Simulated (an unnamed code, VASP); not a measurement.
# NaCl: VASP beside the unnamed code

The input INCAR:

```
ALGO = Normal
EDIFF = 1E-6
ENCUT = 520
GGA = PE
ISIF = 2
ISMEAR = 0
IVDW = 12
LASPH = True
LCHARG = False
LREAL = False
LWAVE = False
NBANDS = 38
NELM = 100
PREC = Accurate
SIGMA = 0.1
```

The input KPOINTS:

```
k-points
0
Gamma
  4 2 2
```

POSCAR

```
NaCl
1.0
    4.4837456795      0.0000000000      0.0000000000
    0.0000000000      7.7660753252      0.0000000000
    0.0000000000      0.0000000000      7.8374723698
Na Cl
4 4
Direct
    0.5000000000      0.1666666667      0.7500000000
    1.0000000000      0.6666666667      0.7500000000
    1.0000000000      0.3333333333      0.2500000000
    0.5000000000      0.8333333333      0.2500000000
    1.0000000000      0.0000000000      0.7500000000
    0.5000000000      0.5000000000      0.7500000000
    0.5000000000      0.5000000000      0.2500000000
    0.0000000000      1.0000000000      0.2500000000
```

Input for the unnamed code:

```yaml
crystal:
  lattice:
    - [4.4837456795, 0.0, 0.0]
    - [0.0, 7.7660753252, 0.0]
    - [0.0, 0.0, 7.8374723698]
  atoms:
    - { symbol: Na, position: [0.5, 0.1666666667, 0.75] }
    - { symbol: Na, position: [1.0, 0.6666666667, 0.75] }
    - { symbol: Na, position: [1.0, 0.3333333333, 0.25] }
    - { symbol: Na, position: [0.5, 0.8333333333, 0.25] }
    - { symbol: Cl, position: [1.0, 0.0, 0.75] }
    - { symbol: Cl, position: [0.5, 0.5, 0.75] }
    - { symbol: Cl, position: [0.5, 0.5, 0.25] }
    - { symbol: Cl, position: [0.0, 1.0, 0.25] }
basis:
  ecutwfc: 420
kpoints:
  mp_grid: { grid: [4, 2, 2] }
hamiltonian:
  xc: pbe
  dispersion: d3bj
scf:
  occupations: { method: gaussian, width: 0.1 }
  lower_state_search: "off"
output:
  forces: true
  stress: true
  eigenvalues: true
```

Alike in both runs: task single point; functional PBE; dispersion D3(BJ); k mesh 4 × 2 × 2; occupations gaussian, width 0.1 eV; no spin polarisation.

```csv
,VASP,unnamed code
version,VASP 6.6.1,unnamed code
potentials or method,"VASP PAW PBE potentials, release 64 (Na_pv, Cl)","scalar-relativistic, plane waves, PAW"
plane-wave cutoff (eV),520,420
valence electrons in the cell,56,64
```

```tsv
	VASP	unnamed code	unnamed code less VASP
gap on the k mesh at the Fermi level (eV)	3.94	3.94	-0.001
least direct gap on the mesh (eV)	3.95	3.95	-0.001
pressure (GPa)	0.0	0.0	+0.01
```

VASP's potentials hold 56 valence electrons a cell and the unnamed code's 64, so a difference there can come from the potentials and not from the codes.

Cost of the runs:

- unnamed code: 4.2 s of wall time on 1 thread of an Intel Xeon Platinum 8488C (Sapphire Rapids), started by `dft run input.yaml --threads 1 --pin off --max-ram 2048MiB --backend cpu --events-out ev --progress --plain --runs-dir out`.

Each run was timed once on a shared host, so it is rough. A time includes anything else that the run computed. The unnamed code was a development build. These times show the scale of the cost.
